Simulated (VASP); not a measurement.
# SnO2 (C222_1) in VASP: single point with PBEsol+D3(BJ)

Aim: the single point of SnO2 with PBEsol+D3(BJ).

Program: VASP 6.6.1. These are calculated values, not measurements. Logs are shortened: lines on timing, memory, paths and dates and some standing lists are left out, and cuts for length are marked.

**1. The cell of the first run**

The structure is orthorhombic, space group C222_1 (No. 20). The conventional cell has a = 3.178 Å, b = 5.504 Å, c = 10.113 Å, α = 90.00°, β = 90.00°, γ = 90.00°. Sn (site symmetry 2) has 6 O at 2.09 to 2.10 Å within 2.8 Å. Within 2.8 Å of O (site symmetry 1) lie 3 Sn at 2.09 to 2.10 Å and 3 O at 2.73 Å.

**2. Single point, PBEsol+D3(BJ) (atoms displaced along a vibrational mode)**

The input, INCAR:

```
ALGO = Normal ; EDIFF = 1E-6
ENCUT = 520 ; GGA = PS
ISIF = 2 ; ISMEAR = 0
IVDW = 12 ; LASPH = T
LCHARG = F ; LREAL = F
LWAVE = F ; NBANDS = 35
NELM = 60 ; PREC = Accurate
SIGMA = 0.05
```

The input, KPOINTS:

```
k-points
0
Gamma
  12 12 4
```

The input, POSCAR:

```
SnO2
1.0
    3.1779419946      0.0000000000      0.0000000000
   -1.5889709973      2.7521784991      0.0000000000
    0.0000000000      0.0000000000     10.1134263721
Sn O
2 4
Direct
   -0.1299075152      0.0000000000      0.5000000000
    0.1299075152      0.0000000000      0.0000000000
    0.5349147339      0.3333333333      0.4003665319
    0.7984185994      0.3333333333      0.0996334681
    0.2015814006      0.6666666667      0.5996334681
    0.4650852661      0.6666666667      0.9003665319
```

Potentials or basis: VASP PAW PBE potentials, release 64 (Sn_d, O).

On the command line:

```bash
$ cat potpaw_PBE.64/Sn_d/POTCAR potpaw_PBE.64/O/POTCAR > POTCAR
$ mpirun -np 1 vasp_std > vasp.out
```

OUTCAR:

```text
EDIFF = 1E-6
   ENCUT = 520
   GGA = PS
   ISIF = 2
   ISMEAR = 0
   IVDW = 12
   LASPH = T
   LREAL = F
   NELM = 60
   PREC = Accurate
 IVDW          = 12

 ion  position               nearest neighbor table
   1  0.870  0.000  0.500-   5 2.09   3 2.09   5 2.09   3 2.09   3 2.10   5 2.10
   2  0.130  0.000  0.000-   4 2.09   6 2.09   4 2.09   6 2.09   6 2.10   4 2.10
   3  0.535  0.333  0.400-   1 2.09   1 2.09   1 2.10
   4  0.798  0.333  0.100-   2 2.09   2 2.09   2 2.10
   5  0.202  0.667  0.600-   1 2.09   1 2.09   1 2.10
   6  0.465  0.667  0.900-   2 2.09   2 2.09   2 2.10

  LATTYP: Found a hexagonal cell.
 ALAT       =     3.1779419946
 C/A-ratio  =     3.1823823057

  Lattice vectors:

 A1 = (   3.1779419946,   0.0000000000,   0.0000000000)
 A2 = (  -1.5889709973,   2.7521784991,   0.0000000000)
 A3 = (   0.0000000000,   0.0000000000,  10.1134263721)

Analysis of symmetry for initial positions (statically):
=====================================================================
 Subroutine PRICEL returns:
 Original cell was already a primitive cell.

 Routine SETGRP: Setting up the symmetry group for a
 hexagonal supercell.

 Subroutine GETGRP returns: Found  4 space group operations
 (whereof  2 operations were pure point group operations)
 out of a pool of 24 trial point group operations.

The static configuration has the point symmetry C_2 .
 The point group associated with its full space group is D_2 .

Analysis of symmetry for dynamics (positions and initial velocities):
=====================================================================
 Subroutine PRICEL returns:
 Original cell was already a primitive cell.

 Routine SETGRP: Setting up the symmetry group for a
 hexagonal supercell.

 Subroutine GETGRP returns: Found  4 space group operations
 (whereof  2 operations were pure point group operations)
 out of a pool of 24 trial point group operations.

The dynamic configuration has the point symmetry C_2 .
 The point group associated with its full space group is D_2 .

 Subroutine INISYM returns: Found  4 space group operations
 (whereof  2 operations are pure point group operations),
 and found     1 'primitive' translations

----------------------------------------------------------------------------------------

                                     Primitive cell

  volume of cell :      88.4547

  direct lattice vectors                    reciprocal lattice vectors
     3.177941995  0.000000000  0.000000000     0.314669054  0.181674263  0.000000000
    -1.588970997  2.752178499  0.000000000     0.000000000  0.363348526  0.000000000
     0.000000000  0.000000000 10.113426372     0.000000000  0.000000000  0.098878458

  length of vectors
     3.177941995  3.177941995 10.113426372     0.363348526  0.363348526  0.098878458

  position of ions in fractional coordinates (direct lattice)
     0.870092485  0.000000000  0.500000000
     0.129907515  0.000000000  0.000000000
     0.534914734  0.333333333  0.400366532
     0.798418599  0.333333333  0.099633468
     0.201581401  0.666666667  0.599633468
     0.465085266  0.666666667  0.900366532

  ion indices of the primitive-cell ions
   primitive index   ion index
                 1           1
                 2           2
                 3           3
                 4           4
                 5           5
                 6           6

----------------------------------------------------------------------------------------

 KPOINTS: k-points

Automatic generation of k-mesh.
 Grid dimensions read from file:
 generate k-points for:   12   12    4

 Generating k-lattice:

  Cartesian coordinates                     Fractional coordinates (reciprocal lattice)
     0.026222421  0.015139522  0.000000000     0.083333333 -0.000000000  0.000000000
     0.000000000  0.030279044  0.000000000     0.000000000  0.083333333  0.000000000
     0.000000000  0.000000000  0.024719614     0.000000000  0.000000000  0.250000000

  Length of vectors
     0.030279044  0.030279044  0.024719614

  Shift w.r.t. Gamma in fractional coordinates (k-lattice)
     0.000000000  0.000000000  0.000000000

 Subroutine IBZKPT returns following result:
 ===========================================

 Found    129 irreducible k-points:

 Following reciprocal coordinates:
            Coordinates               Weight
  0.000000  0.000000  0.000000      1.000000
  0.083333  0.000000  0.000000      4.000000
  0.000000  0.083333  0.000000      2.000000
  0.166667  0.000000  0.000000      4.000000
  0.000000  0.166667  0.000000      2.000000
  0.250000  0.000000  0.000000      4.000000
[... 16 lines left out ...]
 -0.083333  0.416667  0.000000      4.000000
 -0.416667  0.333333  0.000000      4.000000
 [... further k-points ...]
   k-points           NKPTS =    129   k-points in BZ     NKDIM =    129   number of bands    NBANDS=     35
   number of dos      NEDOS =    301   number of ions     NIONS =      6
   total plane-waves  NPLWV =  46080
   dimension x,y,z NGX =    24 NGY =   24 NGZ =   80
   dimension x,y,z NGXF=    48 NGYF=   48 NGZF=  160
   ions per type =               2   4
   NGX,Y,Z   is equivalent  to a cutoff of  12.55, 12.55, 13.15 a.u.
   NGXF,Y,Z  is equivalent  to a cutoff of  25.11, 25.11, 26.30 a.u.
 SYSTEM =  unknown system
   PREC   = accura    normal or accurate (medium, high low for compatibility)
   ISTART =      0    job   : 0-new  1-cont  2-samecut
   ICHARG =      2    charge: 1-file 2-atom 10-const
   ISPIN  =      1    spin polarized calculation?
   LNONCOLLINEAR =      F non collinear calculations
   LSORBIT =      F    spin-orbit coupling
   LASPH  =      T    aspherical Exc in radial PAW
   ENCUT  =  520.0 eV  38.22 Ry    6.18 a.u.   5.91  5.91 18.80*2*pi/ulx,y,z
   NELM   =     60;   NELMIN=  2; NELMDL= -5     # of ELM steps
   EDIFF  = 0.1E-05   stopping-criterion for ELM
   LREAL  =      F    real-space projection
   EDIFFG = 0.1E-04   stopping-criterion for IOM
   NSW    =      0    number of steps for IOM
   IBRION =     -1    ionic relax: 0-MD 1-quasi-New 2-CG
   NFREE  =      0    steps in history (QN), initial steepest desc. (CG)
   ISIF   =      2    stress and relaxation
   ISYM   =      2    0-nonsym 1-usesym 2-fastsym
   POTIM  = 0.5000    time-step for ionic-motion
   TEBEG  =    0.0;   TEEND  =   0.0 temperature during run
   PSTRESS=    0.0 pullay stress
   NELECT =      52.0000    total number of electrons
   NUPDOWN=      -1.0000    fix difference up-down
   EMIN   =  10.00;   EMAX   =-10.00  energy-range for DOS
   EFERMI =   0.00;   METHOD = LEGACY
   ISMEAR =     0;   SIGMA  =   0.05  broadening in eV -4-tet -1-fermi 0-gaus
   EFERMI_NEDOS =   21; number of points for ismear=-14 and -15
   IALGO  =     38    algorithm
   IMIX   =      4    mixing-type and parameters
     AMIX     =   0.40;   BMIX     =  1.00
     AMIX_MAG =   1.60;   BMIX_MAG =  1.00
  volume/ion in A,a.u.               =      14.74        99.49
  Fermi-wavevector in a.u.,A,eV,Ry     =   1.371415  2.591599 25.589564  1.880780
  Thomas-Fermi vector in A             =   2.497114
   LORBIT       =      0    0 simple, 1 ext, 2 COOP (PROOUT), +10 PAW based schemes
   GGA     = PS    functional components
   LHFCALC =     F    Hartree Fock is set to
   AEXX    =    0.0000 exact exchange contribution
   IVDW    =    12    specifies the selected vdW correction
   LEPSILON=     F    determine dielectric tensor
   LRPA    =     F    only Hartree local field effects (RPA)
 non-spin polarized calculation
 Gauss-broadening in eV      SIGMA  =   0.05
  energy-cutoff  :      520.00
  volume of cell :       88.45
 maximum number of plane-waves:      2400
   NGX = 11   NGY = 11   NGZ = 37

 number of electron      52.0000013 magnetization

 Free energy of the ion-electron system (eV)
  ---------------------------------------------------
  ext. energy  EPLUGINS =         0.00000000
  ---------------------------------------------------
  free energy    TOTEN  =       -38.53877558 eV

  energy without entropy =      -38.53877558  energy(sigma->0) =      -38.53877558

 E-fermi :   3.2280     XC(G=0):  -9.9663

 val. band max:        2.9727715654   @ k =  -0.1667   0.4167   0.0000
 cond. band min:       5.1926937474   @ k =   0.0000   0.0000   0.0000
 fundamental gap:      2.2199221820
 Fermi energy:         3.2279654620

 k-point     1 :       0.0000    0.0000    0.0000
  band No.  band energies     occupation
      1     -17.0152      2.00000
      2     -17.0127      2.00000
      3     -16.7219      2.00000
      4     -16.7218      2.00000
      5     -16.7216      2.00000
      6     -16.7216      2.00000
[... 27 lines left out ...]
     34      14.3589      0.00000
     35      14.3681      0.00000

 k-point     2 :       0.0833    0.0000    0.0000
  band No.  band energies     occupation
      1     -16.9791      2.00000
      2     -16.9769      2.00000
      3     -16.7886      2.00000
      4     -16.7877      2.00000
      5     -16.7041      2.00000
      6     -16.7041      2.00000
[... 27 lines left out ...]
     34      14.4983      0.00000
     35      14.5609      0.00000

 k-point     3 :       0.0000    0.0833    0.0000
  band No.  band energies     occupation
      1     -16.9792      2.00000
      2     -16.9770      2.00000
      3     -16.7889      2.00000
      4     -16.7879      2.00000
      5     -16.7038      2.00000
      6     -16.7038      2.00000
[... 27 lines left out ...]
     34      14.5255      0.00000
     35      14.5492      0.00000
[... 723 lines left out ...]
 k-point    23 :      -0.0833    0.4167    0.0000
  band No.  band energies     occupation
      1     -17.5177      2.00000
      2     -17.5121      2.00000
      3     -16.6935      2.00000
      4     -16.6925      2.00000
      5     -16.6290      2.00000
      6     -16.6284      2.00000
[... 27 lines left out ...]
     34      14.9327      0.00000
     35      14.9432      0.00000

 k-point    24 :      -0.4167    0.3333    0.0000
  band No.  band energies     occupation
      1     -17.5170      2.00000
      2     -17.5122      2.00000
      3     -16.6937      2.00000
      4     -16.6927      2.00000
      5     -16.6293      2.00000
      6     -16.6289      2.00000
[... 27 lines left out ...]
     34      14.9020      0.00000
     35      14.9501      0.00000

 [... further k-points ...]

------------------------ aborting loop because EDIFF is reached ----------------------------------------

 Edisp (eV)   -0.92358

 E8    (eV) :    -0.5814

  FORCE on cell =-STRESS in cart. coord.  units (eV):
  Direction    XX          YY          ZZ          XY          YZ          ZX
  --------------------------------------------------------------------------------------
  -------------------------------------------------------------------------------------
  Total       0.64489     0.50930    -0.35403     0.00000     0.00000     0.00000
  in kB      11.68088     9.22493    -6.41257     0.00000     0.00000     0.00000
  external pressure =        4.83 kB  Pullay stress =        0.00 kB

 VOLUME and BASIS-vectors are now :
 -----------------------------------------------------------------------------
  energy-cutoff  :      520.00
  volume of cell :       88.45
      direct lattice vectors                 reciprocal lattice vectors
     3.177941995  0.000000000  0.000000000     0.314669054  0.181674263  0.000000000
    -1.588970997  2.752178499  0.000000000     0.000000000  0.363348526  0.000000000
     0.000000000  0.000000000 10.113426372     0.000000000  0.000000000  0.098878458

 POSITION                                       TOTAL-FORCE (eV/Angst)
 -----------------------------------------------------------------------------------
      2.76510      0.00000      5.05671        -0.098214      0.000000      0.000000
      0.41284      0.00000      0.00000         0.098214      0.000000      0.000000
      1.17027      0.91739      4.04908         0.011506     -0.005193     -0.095851
      2.00767      0.91739      1.00764        -0.011506     -0.005193      0.095851
     -0.41870      1.83479      6.06435         0.011506      0.005193      0.095851
      0.41870      1.83479      9.10579        -0.011506      0.005193     -0.095851
 -----------------------------------------------------------------------------------
    total drift:                               -0.000000     -0.000000      0.000000

  FREE ENERGIE OF THE ION-ELECTRON SYSTEM (eV)
  ---------------------------------------------------
  free  energy   TOTEN  =       -39.4623593457 eV

  energy  without entropy=      -39.4623593457  energy(sigma->0) =      -39.46235935
```

Wall time 10 min (1 thread of Intel Xeon 8259CL, shared host); peak memory 0.43 GiB.

What came out:

```yaml
Free_energy: -39.4624 eV
Pressure: 0.5 GPa
Largest_force: 0.098 eV/Å
Band_gap_on_the_k_mesh: 2.22 eV (least direct gap 2.59 eV)
Dispersion_energy_per_atom: -0.154 eV
```

Forces on the atoms (eV/Å):
```
Sn  -0.098  0.000  0.000
Sn   0.098  0.000  0.000
O    0.012 -0.005 -0.096
O   -0.012 -0.005  0.096
O    0.012  0.005  0.096
O   -0.012  0.005 -0.096
```

Stress tensor (GPa, compression positive):
```
 1.17  0.00  0.00
 0.00  0.92  0.00
 0.00  0.00 -0.64
```

Caveat: the cell differs from its parent crystal (atoms displaced along a vibrational mode); the PAW data sets were made with another functional, which shifts forces and pressure a little; spin-orbit coupling is left out, which moves the levels of the heavy elements.
